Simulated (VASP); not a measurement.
# Mn (Pm-3m) in VASP: further runs, part 2 of 2

VASP 6.6.1. Earlier steps stand in the parts before.

### Step 5. Single point, LDA (volume scaled by 1.12)

Contents of INCAR:

```
  ALGO = Normal
  EDIFF = 1E-6
  ENCUT = 520
  GGA = CA
  ISIF = 2
  ISMEAR = -1
  LASPH = T
  LCHARG = F
  LREAL = F
  LWAVE = F
  NBANDS = 12
  NELM = 100
  PREC = Accurate
  SIGMA = 0.1
```

Contents of KPOINTS:

```
k-points
0
Gamma
  16 16 16
```

Contents of POSCAR:

```
Mn
1.0
    2.3156285076      0.0000000000      0.0000000000
    0.0000000000      2.3156285076      0.0000000000
    0.0000000000      0.0000000000      2.3156285076
Mn
1
Direct
    0.0000000000      0.0000000000      0.0000000000
```

Potentials or basis: VASP PAW LDA potentials, release 64 (Mn_pv).

Command:

```bash
cat potpaw_LDA.64/Mn_pv/POTCAR > POTCAR
mpirun -np 1 vasp_std > vasp.out
```

OUTCAR:

```text
EDIFF = 1E-6
   ENCUT = 520
   GGA = CA
   ISIF = 2
   ISMEAR = -1
   LASPH = T
   LREAL = F
   NELM = 100
   PREC = Accurate

 ion  position               nearest neighbor table
   1  0.000  0.000  0.000-

  LATTYP: Found a simple cubic cell.
 ALAT       =     2.3156285076

  Lattice vectors:

 A1 = (   2.3156285076,   0.0000000000,   0.0000000000)
 A2 = (   0.0000000000,   2.3156285076,   0.0000000000)
 A3 = (   0.0000000000,   0.0000000000,   2.3156285076)

Analysis of symmetry for initial positions (statically):
=====================================================================
 Subroutine PRICEL returns:
 Original cell was already a primitive cell.

 Routine SETGRP: Setting up the symmetry group for a
 simple cubic supercell.

 Subroutine GETGRP returns: Found 48 space group operations
 (whereof 48 operations were pure point group operations)
 out of a pool of 48 trial point group operations.

The static configuration has the point symmetry O_h .

Analysis of symmetry for dynamics (positions and initial velocities):
=====================================================================
 Subroutine PRICEL returns:
 Original cell was already a primitive cell.

 Routine SETGRP: Setting up the symmetry group for a
 simple cubic supercell.

 Subroutine GETGRP returns: Found 48 space group operations
 (whereof 48 operations were pure point group operations)
 out of a pool of 48 trial point group operations.

The dynamic configuration has the point symmetry O_h .

 Subroutine INISYM returns: Found 48 space group operations
 (whereof 48 operations are pure point group operations),
 and found     1 'primitive' translations

----------------------------------------------------------------------------------------

                                     Primitive cell

[... 112 lines left out ...]
   LORBIT       =      0    0 simple, 1 ext, 2 COOP (PROOUT), +10 PAW based schemes
   GGA     = CA    functional components
   LHFCALC =     F    Hartree Fock is set to
   AEXX    =    0.0000 exact exchange contribution
   IVDW    =     0    specifies the selected vdW correction
   LEPSILON=     F    determine dielectric tensor
   LRPA    =     F    only Hartree local field effects (RPA)
 non-spin polarized calculation
  energy-cutoff  :      520.00
  volume of cell :       12.42
 maximum number of plane-waves:       356
 NGX is ok and might be reduce to    18
   NGX =  9   NGY =  9   NGZ =  9

 number of electron      12.9999985 magnetization

 Free energy of the ion-electron system (eV)
  ---------------------------------------------------
  ext. energy  EPLUGINS =         0.00000000
  ---------------------------------------------------
  free energy    TOTEN  =        -9.15783922 eV

  energy without entropy =       -9.09168647  energy(sigma->0) =       -9.12476284

 E-fermi :   8.6667     XC(G=0): -13.3819

 val. band max:        8.6499752886   @ k =   0.5000   0.5000   0.0625
 cond. band min:       8.6712283420   @ k =   0.4375   0.1875   0.0000
 fundamental gap:      0.0212530533
 Fermi energy:         8.6667438804

 k-point     1 :       0.0000    0.0000    0.0000
  band No.  band energies     occupation
      1     -38.6211      2.00000
      2     -38.6211      2.00000
      3     -38.6211      2.00000
      4       0.9497      2.00000
      5       5.2194      2.00000
      6       5.2194      2.00000
      7      10.2194      0.00000
      8      10.2194      0.00000
      9      10.2194      0.00000
     10      28.4637      0.00000
     11      28.4637      0.00000
     12      28.4637      0.00000
[... 331 lines left out ...]
 k-point    24 :       0.5000    0.1250    0.0000
  band No.  band energies     occupation
      1     -39.3934      2.00000
      2     -38.6640      2.00000
      3     -38.5421      2.00000
      4       5.5594      2.00000
      5       6.2747      2.00000
      6       6.5349      2.00000
      7       8.5577      1.49676
      8       9.9076      0.00001
      9      10.1329      0.00000
     10      15.0049      0.00000
     11      29.4318      0.00000
     12      33.2750      0.00000

 [... further k-points ...]

------------------------ aborting loop because EDIFF is reached ----------------------------------------

  FORCE on cell =-STRESS in cart. coord.  units (eV):
  Direction    XX          YY          ZZ          XY          YZ          ZX
  --------------------------------------------------------------------------------------
  -------------------------------------------------------------------------------------
  Total       -1.7084059     -1.7084059     -1.7084059      0.0000000     -0.0000000      0.0000000
  in kB     -220.4423252   -220.4423252   -220.4423252      0.0000000     -0.0000000      0.0000000
  external PRESSURE =    -220.4423252 kB  Pullay stress =       0.0000000 kB

 VOLUME and BASIS-vectors are now :
 -----------------------------------------------------------------------------
  energy-cutoff  :      520.00
  volume of cell :       12.42
      direct lattice vectors                 reciprocal lattice vectors
     2.315628508  0.000000000  0.000000000     0.431848199  0.000000000  0.000000000
     0.000000000  2.315628508  0.000000000     0.000000000  0.431848199  0.000000000
     0.000000000  0.000000000  2.315628508     0.000000000  0.000000000  0.431848199

 POSITION                                       TOTAL-FORCE (eV/Angst)
 -----------------------------------------------------------------------------------
      0.00000      0.00000      0.00000         0.000000      0.000000      0.000000
 -----------------------------------------------------------------------------------
    total drift:                                0.000000      0.000000     -0.000000

  FREE ENERGIE OF THE ION-ELECTRON SYSTEM (eV)
  ---------------------------------------------------
  free  energy   TOTEN  =        -9.1578392159 eV

  energy  without entropy=       -9.0916864709  energy(sigma->0) =       -9.12476284
```

OSZICAR:

```text
N       E                     dE             d eps       ncg     rms          rms(c)
DAV:   1     0.841301822501E+02    0.84130E+02   -0.79305E+03  3988   0.135E+03
DAV:   2    -0.880215047157E+01   -0.92932E+02   -0.89092E+02  4036   0.316E+02
DAV:   3    -0.103949011365E+02   -0.15928E+01   -0.15861E+01  4348   0.497E+01
DAV:   4    -0.104067060074E+02   -0.11805E-01   -0.11804E-01  4252   0.415E+00
DAV:   5    -0.104068939430E+02   -0.18794E-03   -0.18794E-03  4312   0.525E-01    0.109E+01
DAV:   6    -0.925066259105E+01    0.11562E+01   -0.50762E+00  4164   0.381E+01    0.219E+00
DAV:   7    -0.916725872887E+01    0.83404E-01   -0.29120E-01  4216   0.943E+00    0.858E-01
DAV:   8    -0.915824824622E+01    0.90105E-02   -0.38150E-03  4524   0.767E-01    0.195E-01
DAV:   9    -0.915783054686E+01    0.41770E-03   -0.60170E-04  4224   0.395E-01    0.214E-02
DAV:  10    -0.915783979343E+01   -0.92466E-05   -0.55363E-06  4224   0.312E-02    0.621E-03
DAV:  11    -0.915783921594E+01    0.57749E-06   -0.93392E-07  2724   0.155E-02
   1 F= -.91578392E+01 E0= -.91247628E+01  d E =-.661527E-01
```

stdout:

```text
POSCAR found type information on POSCAR Mn
 POSCAR found :  1 types and       1 ions
 scaLAPACK will be used
 LDA part: xc-table for (Slater(with rela. corr.)+CA(PZ))
 , standard interpolation
 POSCAR, INCAR and KPOINTS ok, starting setup
 FFT: planning ... GRIDC
 FFT: planning ... GRID_SOFT
 FFT: planning ... GRID
 WAVECAR not read
 entering main loop
```

Wall time 10 s (1 thread of AMD EPYC 9R45 (Zen 5), shared host); peak memory 0.1 GiB.

Results:

| Property | Result |
| --- | --- |
| Free energy | -9.1578 eV |
| Pressure | -22.0 GPa |

Levels at points of the mesh, in eV from the Fermi level:
| k point | band 3 | band 4 | band 5 | band 6 | band 7 | band 8 | band 9 | band 10 |
| --- | --- | --- | --- | --- | --- | --- | --- | --- |
| (0.00, 0.00, 0.00) | -47.29 | -7.72 | -3.45 | -3.45 | 1.55 | 1.55 | 1.55 | 19.80 |
| (0.50, 0.00, 0.00) | -47.22 | -3.49 | -2.77 | -0.88 | -0.16 | -0.16 | 1.71 | 6.33 |
| (0.50, 0.50, 0.00) | -47.15 | -4.62 | -2.14 | 0.20 | 0.20 | 2.78 | 5.89 | 5.89 |
| (0.50, 0.50, 0.50) | -47.87 | -3.19 | -3.19 | -3.19 | 2.87 | 2.87 | 12.10 | 13.46 |

Caveat: the cell differs from its parent crystal (volume scaled by 1.12); the run has no spin polarisation. Spin polarisation is off, so any magnetic state and its effect on volume and gap are missing.

### Step 6. Relaxation of cell and atoms, LDA

This run uses another cell than the first one, of 12.69 Å³/atom, 1.145 times its volume.

Contents of INCAR:

```
  ALGO = Normal
  EDIFF = 1E-6
  EDIFFG = -0.01
  ENCUT = 600
  GGA = CA
  IBRION = 2
  ISIF = 3
  ISMEAR = -1
  LASPH = T
  LCHARG = F
  LREAL = F
  LWAVE = F
  NELM = 80
  NSW = 80
  PREC = Accurate
  SIGMA = 0.1
```

Contents of KPOINTS:

```
k-points
0
Gamma
  13 13 13
```

Contents of POSCAR:

```
Mn
1.0
    2.3324620846      0.0000000000      0.0000000000
    0.0000000000      2.3324620846      0.0000000000
    0.0000000000      0.0000000000      2.3324620846
Mn
1
Direct
    0.0000000000      0.0000000000      0.0000000000
```

Potentials or basis: VASP PAW LDA potentials, release 64 (Mn_pv).

Command:

```bash
cat potpaw_LDA.64/Mn_pv/POTCAR > POTCAR
mpirun -np 1 vasp_std > vasp.out
```

Run time: 23 s. Hardware: 1 thread of AMD EPYC 9R45 (Zen 5), shared host; peak memory 0.1 GiB.

Results (log left out):

```
Free energy                            : -9.2578 eV
Relaxed volume                         : 11.12 Å³/atom
Relaxed cell                           : a = 2.232 Å, b = 2.232 Å, c = 2.232 Å, α = 90.00°, β = 90.00°, γ = 90.00°
Space group after relaxing (to 0.05 Å) : Pm-3m (No. 221)
Energy gained by relaxing              : 139.7 meV/atom
Ionic steps                            : 7
Pressure after relaxing                : -0.1 GPa
```

The path:
```tsv
step	energy change (eV)	largest force (eV/Å)	pressure (GPa)	volume (Å³)
1	0.0000	0.0000	-25.23	12.69
2	0.1602	0.0000	63.96	9.36
3	-0.1394	0.0000	-1.55	11.18
4	-0.1397	0.0000	-0.41	11.12
5	-0.1397	0.0000	0.38	11.09
6	-0.1397	0.0000	-0.24	11.13
7	-0.1397	0.0000	-0.09	11.12
```

Final structure:
```yaml
crystal:
  lattice:
    - [2.23184, 0.00000, 0.00000]
    - [0.00000, 2.23184, 0.00000]
    - [0.00000, 0.00000, 2.23184]
  atoms:
    - { symbol: Mn, position: [0.00000, 0.00000, 0.00000] }
```

Levels at points of the mesh, in eV from the Fermi level:
```tsv
k point	band 4	band 5	band 6	band 7	band 8	band 9
(0.00, 0.00, 0.00)	-8.23	-3.99	-3.99	1.83	1.83	1.83
```

Caveat: the run has no spin polarisation. Spin polarisation is off, so any magnetic state and its effect on volume and gap are missing.

### Step 7. The runs side by side

```csv
task,cell,k mesh,cutoff (eV),gap on the mesh (eV),pressure (GPa)
single point,"a = 2.230 Å, 1 atom",16 × 16 × 16,520,none,0.8
single point,"a = 2.259 Å, 1 atom",16 × 16 × 16,520,none,-8.5
single point,"a = 2.288 Å, 1 atom",16 × 16 × 16,520,none,-16.0
single point,"a = 2.316 Å, 1 atom",16 × 16 × 16,520,none,-22.0
relaxation of cell and atoms,"relaxed from a = 2.332 Å, 1 atom",13 × 13 × 13,600,none,-0.1
```

Alike in all rows: level LDA; potentials or basis VASP PAW LDA potentials, release 64 (Mn_pv); no spin polarisation; smearing fermi-dirac 0.1 eV.

Caveats: the run has no spin polarisation.

Total energies depend on the potentials used, so only differences within one code and one set of settings carry meaning.
